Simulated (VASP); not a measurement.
# Te2W in VASP: single point with PBEsol+D3(BJ)

Aim: the single point of Te2W with PBEsol+D3(BJ).

Everything below comes from runs of VASP 6.6.1. Logs are shortened: lines on timing, memory, paths and dates and some standing lists are left out, and cuts for length are marked.

## 1. The cell of the first run

The cell holds a slab with vacuum, 3 atoms: a = 3.510 Å, b = 3.510 Å, c = 24.720 Å, α = 90.00°, β = 90.00°, γ = 120.00°.

## 2. Single point, PBEsol+D3(BJ)

Input file INCAR:

```
SYSTEM = Te2W
PREC = Accurate ; ENCUT = 400
EDIFF = 1E-6 ; ISMEAR = 0
SIGMA = 0.04 ; LREAL = .False.
LASPH = .True. ; NELM = 120
ALGO = Normal ; ISIF = 2
LWAVE = .False. ; LCHARG = .False.
LDIPOL = .True. ; IDIPOL = 3
DIPOL = 0.5 0.5 0.382 ; GGA = PS
IVDW = 12 ; NBANDS = 20
GGA_COMPAT = .False. ; NELMDL = -8
```

Input file KPOINTS:

```
Automatic mesh
0
Gamma
  12 12 1
  0 0 0
```

Input file POSCAR:

```
Te2W
1.0
    3.5098664064      0.0000000000      0.0000000000
   -1.7549332032      3.0396334718      0.0000000000
    0.0000000000      0.0000000000     24.7200000000
Te W
2 1
Direct
    0.6666666667      0.3333333333      0.3092662037
    0.6666666667      0.3333333333      0.4548520006
    0.3333333333      0.6666666667      0.3820337355
```

Potentials or basis: VASP PAW PBE potentials, release 64 (Te, W_sv).

Command:

```
> cat potpaw_PBE.64/Te/POTCAR potpaw_PBE.64/W_sv/POTCAR > POTCAR
> mpirun -np 1 vasp_std > vasp.out
```

OUTCAR:

```text
SYSTEM = Te2W
   PREC = Accurate
   ENCUT = 400
   EDIFF = 1E-6
   ISMEAR = 0
   LREAL = .False.
   LASPH = .True.
   NELM = 120
   ISIF = 2
   GGA = PS
   IVDW = 12
   NELMDL = -8
 IVDW          = 12

 ion  position               nearest neighbor table
   1  0.667  0.333  0.309-   3 2.71   3 2.71   3 2.71   2 3.60
   2  0.667  0.333  0.455-   3 2.71   3 2.71   3 2.71   1 3.60
   3  0.333  0.667  0.382-   1 2.71   1 2.71   1 2.71   2 2.71   2 2.71   2 2.71

  LATTYP: Found a hexagonal cell.
 ALAT       =     3.5098664064
 C/A-ratio  =     7.0430031055

  Lattice vectors:

 A1 = (   3.5098664064,   0.0000000000,   0.0000000000)
 A2 = (  -1.7549332032,   3.0396334718,   0.0000000000)
 A3 = (   0.0000000000,   0.0000000000,  24.7200000000)

Analysis of symmetry for initial positions (statically):
=====================================================================
 Subroutine PRICEL returns:
 Original cell was already a primitive cell.

 Routine SETGRP: Setting up the symmetry group for a
 hexagonal supercell.

 Subroutine GETGRP returns: Found  6 space group operations
 (whereof  6 operations were pure point group operations)
 out of a pool of 24 trial point group operations.

The static configuration has the point symmetry C_3v.

Analysis of symmetry for dynamics (positions and initial velocities):
=====================================================================
 Subroutine PRICEL returns:
 Original cell was already a primitive cell.

 Routine SETGRP: Setting up the symmetry group for a
 hexagonal supercell.

 Subroutine GETGRP returns: Found  6 space group operations
 (whereof  6 operations were pure point group operations)
 out of a pool of 24 trial point group operations.

The dynamic configuration has the point symmetry C_3v.

 Subroutine INISYM returns: Found  6 space group operations
 (whereof  6 operations are pure point group operations),
 and found     1 'primitive' translations

----------------------------------------------------------------------------------------

                                     Primitive cell

  volume of cell :     263.7304

  direct lattice vectors                    reciprocal lattice vectors
     3.509866406  0.000000000  0.000000000     0.284911129  0.164493517  0.000000000
    -1.754933203  3.039633472  0.000000000     0.000000000  0.328987034  0.000000000
     0.000000000  0.000000000 24.720000000     0.000000000  0.000000000  0.040453074

[... 84 lines left out ...]
   NFREE  =      0    steps in history (QN), initial steepest desc. (CG)
   ISIF   =      2    stress and relaxation
   ISYM   =      2    0-nonsym 1-usesym 2-fastsym
   POTIM  = 0.5000    time-step for ionic-motion
   TEBEG  =    0.0;   TEEND  =   0.0 temperature during run
   PSTRESS=    0.0 pullay stress
   NELECT =      26.0000    total number of electrons
   NUPDOWN=      -1.0000    fix difference up-down
   EMIN   =  10.00;   EMAX   =-10.00  energy-range for DOS
   EFERMI =   0.00;   METHOD = LEGACY
   ISMEAR =     0;   SIGMA  =   0.04  broadening in eV -4-tet -1-fermi 0-gaus
   EFERMI_NEDOS =   21; number of points for ismear=-14 and -15
   IALGO  =     38    algorithm
   IMIX   =      4    mixing-type and parameters
     AMIX     =   0.40;   BMIX     =  1.00
     AMIX_MAG =   1.60;   BMIX_MAG =  1.00
  volume/ion in A,a.u.               =      87.91       593.25
  Fermi-wavevector in a.u.,A,eV,Ry     =   0.756274  1.429151  7.781858  0.571950
  Thomas-Fermi vector in A             =   1.854358
   LORBIT       =      0    0 simple, 1 ext, 2 COOP (PROOUT), +10 PAW based schemes
   GGA     = PS    functional components
   LHFCALC =     F    Hartree Fock is set to
   AEXX    =    0.0000 exact exchange contribution
   IVDW    =    12    specifies the selected vdW correction
   LEPSILON=     F    determine dielectric tensor
   LRPA    =     F    only Hartree local field effects (RPA)
 non-spin polarized calculation
 Gauss-broadening in eV      SIGMA  =   0.04
  energy-cutoff  :      400.00
  volume of cell :      263.73
 maximum number of plane-waves:      4814
 NGX is ok and might be reduce to    24
   NGX = 11   NGY = 11   NGZ = 81

 dipolmoment           0.000000      0.000000      0.000079 electrons x Angstroem

 number of electron      25.9999999 magnetization

 dipolmoment           0.000000      0.000000     -0.000094 electrons x Angstroem

 Free energy of the ion-electron system (eV)
  ---------------------------------------------------
  ext. energy  EPLUGINS =         0.00000000
  ---------------------------------------------------
  free energy    TOTEN  =       -21.03409275 eV

  energy without entropy =      -21.03409275  energy(sigma->0) =      -21.03409275

 E-fermi :  -0.9349     XC(G=0):  -3.4488

 val. band max:       -1.2140764084   @ k =   0.3333   0.3333   0.0000
 cond. band min:      -0.0733594116   @ k =   0.3333   0.3333   0.0000
 fundamental gap:      1.1407169969
 Fermi energy:        -0.9349482626

 k-point     1 :       0.0000    0.0000    0.0000
  band No.  band energies     occupation
      1     -75.0449      2.00000
      2     -39.2823      2.00000
      3     -39.2181      2.00000
      4     -39.2181      2.00000
      5     -14.4114      2.00000
      6     -13.1740      2.00000
[... 426 lines left out ...]
     19       3.8086      0.00000
     20       5.9275      0.00000

------------------------ aborting loop because EDIFF is reached ----------------------------------------

 vacuum level on the upper side and lower side of the slab       (xc-potential included)        -0.010        -0.008

 Edisp (eV)   -1.04822

 E8    (eV) :    -0.7548

  FORCE on cell =-STRESS in cart. coord.  units (eV):
  Direction    XX          YY          ZZ          XY          YZ          ZX
  --------------------------------------------------------------------------------------
  -------------------------------------------------------------------------------------
  Total      -1.21475    -1.21475     0.11677     0.00000     0.00000     0.00000
  in kB      -7.37968    -7.37968     0.70938     0.00000     0.00000     0.00000
  external pressure =       -4.68 kB  Pullay stress =        0.00 kB

 VOLUME and BASIS-vectors are now :
 -----------------------------------------------------------------------------
  energy-cutoff  :      400.00
  volume of cell :      263.73
      direct lattice vectors                 reciprocal lattice vectors
     3.509866406  0.000000000  0.000000000     0.284911129  0.164493517  0.000000000
    -1.754933203  3.039633472  0.000000000     0.000000000  0.328987034  0.000000000
     0.000000000  0.000000000 24.720000000     0.000000000  0.000000000  0.040453074

 POSITION                                       TOTAL-FORCE (eV/Angst)
 -----------------------------------------------------------------------------------
      1.75493      1.01321      7.64506        -0.000000     -0.000000     -0.046466
      1.75493      1.01321     11.24394        -0.000000      0.000000      0.030810
     -0.00000      2.02642      9.44387         0.000000     -0.000000      0.015656
 -----------------------------------------------------------------------------------
    total drift:                                0.000000      0.000000      0.000384

  FREE ENERGIE OF THE ION-ELECTRON SYSTEM (eV)
  ---------------------------------------------------
  free  energy   TOTEN  =       -22.0823172088 eV

  energy  without entropy=      -22.0823172088  energy(sigma->0) =      -22.08231721

 vacuum level on the upper side and lower side of the slab         3.561         3.563
```

OSZICAR:

```text
N       E                     dE             d eps       ncg     rms          rms(c)
DAV:   1     0.135121237229E+03    0.13512E+03   -0.11563E+04   920   0.809E+02
DAV:   2    -0.103174723204E+02   -0.14544E+03   -0.14210E+03  1020   0.194E+02
DAV:   3    -0.215145482620E+02   -0.11197E+02   -0.11100E+02  1084   0.510E+01
[... 18 lines left out ...]
DAV:  22    -0.210340837798E+02   -0.15993E-04   -0.24857E-07   740   0.165E-03    0.136E-03
DAV:  23    -0.210340901893E+02   -0.64096E-05   -0.13019E-07   740   0.121E-03    0.108E-03
DAV:  24    -0.210340913464E+02   -0.11571E-05   -0.14168E-08   544   0.462E-04    0.780E-04
DAV:  25    -0.210340925691E+02   -0.12227E-05   -0.28774E-08   584   0.512E-04    0.233E-04
DAV:  26    -0.210340927477E+02   -0.17859E-06   -0.26914E-09   540   0.223E-04
   1 F= -.22082317E+02 E0= -.22082317E+02  d E =-.222865E-24
```

stdout:

```text
POSCAR found type information on POSCAR TeW
 POSCAR found :  2 types and       3 ions
 scaLAPACK will be used
 -----------------------------------------------------------------------------
|                                                                             |
|                                                                             |
|     You enforced a specific xc type in the INCAR file but a different       |
|     I HOPE YOU KNOW WHAT YOU ARE DOING!                                     |
|                                                                             |
 -----------------------------------------------------------------------------

 LDA part: xc-table for (Slater+PW92), standard interpolation
 POSCAR, INCAR and KPOINTS ok, starting setup
 FFT: planning ... GRIDC
 FFT: planning ... GRID_SOFT
 FFT: planning ... GRID
 WAVECAR not read
 entering main loop
```

It took 2.6 min on 1 thread of Intel Xeon (Emerald Rapids), shared host; peak memory 0.3 GiB.

What came out:

* Free energy: -22.0823 eV
* Largest force: 0.046 eV/Å
* Band gap on the k mesh: 1.14 eV
* Dispersion energy per atom: -0.349 eV

Forces on the atoms (eV/Å):
```
Te   0.000  0.000 -0.046
Te   0.000  0.000  0.031
W    0.000  0.000  0.016
```

Caveat: the PAW data sets were made with another functional, which shifts forces and pressure a little; spin-orbit coupling is left out, which moves the levels of the heavy elements.
